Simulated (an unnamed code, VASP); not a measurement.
**One calculation of Sb, two programs**

Contents of INCAR:

```
PREC = Accurate
ENCUT = 520
EDIFF = 1E-6
ISMEAR = 0
SIGMA = 0.1
LREAL = F
LASPH = T
NELM = 100
ALGO = Normal
ISIF = 2
LWAVE = F
LCHARG = T
GGA = PE
LELF = T
LVHAR = T
NBANDS = 30
```

The input KPOINTS:

```
regular mesh
0
Gamma
  2 4 4
```

Contents of POSCAR:

```
Sb
1.0
    8.9759632100      0.0000000000      0.0000000000
    0.0000000000      4.1534476900      0.0000000000
    0.0000000000      0.0000000000      5.2145645000
Sb
8
Direct
    0.1542829900      0.2500000000      0.5311769800
    0.3457170100      0.7500000000      0.0311769800
    0.6542829900      0.2500000000      0.9688230200
    0.8457170100      0.7500000000      0.4688230200
    0.0564999900      0.7500000000      0.8499500200
    0.4435000100      0.2500000000      0.3499500200
    0.5564999900      0.7500000000      0.6500499800
    0.9435000100      0.2500000000      0.1500499800
```

Input for the unnamed code:

```yaml
crystal:
  lattice:
    - [8.97596321, 0.0, 0.0]
    - [0.0, 4.15344769, 0.0]
    - [0.0, 0.0, 5.2145645]
  atoms:
    - { symbol: Sb, position: [0.15428299, 0.25, 0.53117698] }
    - { symbol: Sb, position: [0.34571701, 0.75, 0.03117698] }
    - { symbol: Sb, position: [0.65428299, 0.25, 0.96882302] }
    - { symbol: Sb, position: [0.84571701, 0.75, 0.46882302] }
    - { symbol: Sb, position: [0.05649999, 0.75, 0.84995002] }
    - { symbol: Sb, position: [0.44350001, 0.25, 0.34995002] }
    - { symbol: Sb, position: [0.55649999, 0.75, 0.65004998] }
    - { symbol: Sb, position: [0.94350001, 0.25, 0.15004998] }
basis:
  ecutwfc: 420
kpoints:
  mp_grid: { grid: [2, 4, 4] }
hamiltonian:
  xc: pbe
scf:
  occupations: { method: gaussian, width: 0.1 }
  lower_state_search: "off"
output:
  forces: true
  stress: true
  eigenvalues: true
```

Alike in both runs: task single point; functional PBE; k mesh 2 × 4 × 4; occupations gaussian, width 0.1 eV; no spin polarisation.

|  | VASP | unnamed code |
| --- | --- | --- |
| version | VASP 6.6.1 | unnamed code |
| potentials or method | VASP PAW PBE potentials, release 64 (Sb) | scalar-relativistic, plane waves, PAW |
| plane-wave cutoff (eV) | 520 | 420 |
| valence electrons in the cell | 40 | 120 |

|  | VASP | unnamed code | unnamed code less VASP |
| --- | --- | --- | --- |
| gap on the k mesh at the Fermi level (eV) | none | none | - |
| rms of the force components (eV/Å) | 0.543 | 0.536 | -0.0071 |

Atom by atom the forces differ by 0.015 eV/Å (rms over components). A gap of «none» marks a metal or a gap that the smearing closes. With one functional, cell and mesh, what is left measures potentials, basis and numerics. VASP's potentials hold 40 valence electrons a cell and the unnamed code's 120, so a difference there can come from the potentials and not from the codes.

The k mesh is coarse, so the values compare programs but aren't converged. Neither program's run includes spin-orbit coupling.

How long it took:

- unnamed code: 17 s of wall time on 1 thread of an Arm Neoverse V1, started by `dft run input.yaml --threads 1 --pin off --max-ram 2560MiB --backend cpu --events-out ev --progress --plain --runs-dir out`.

Each run was timed once on a host shared with other jobs, which can slow it. A time includes anything else that the run computed. The unnamed code was a development build.
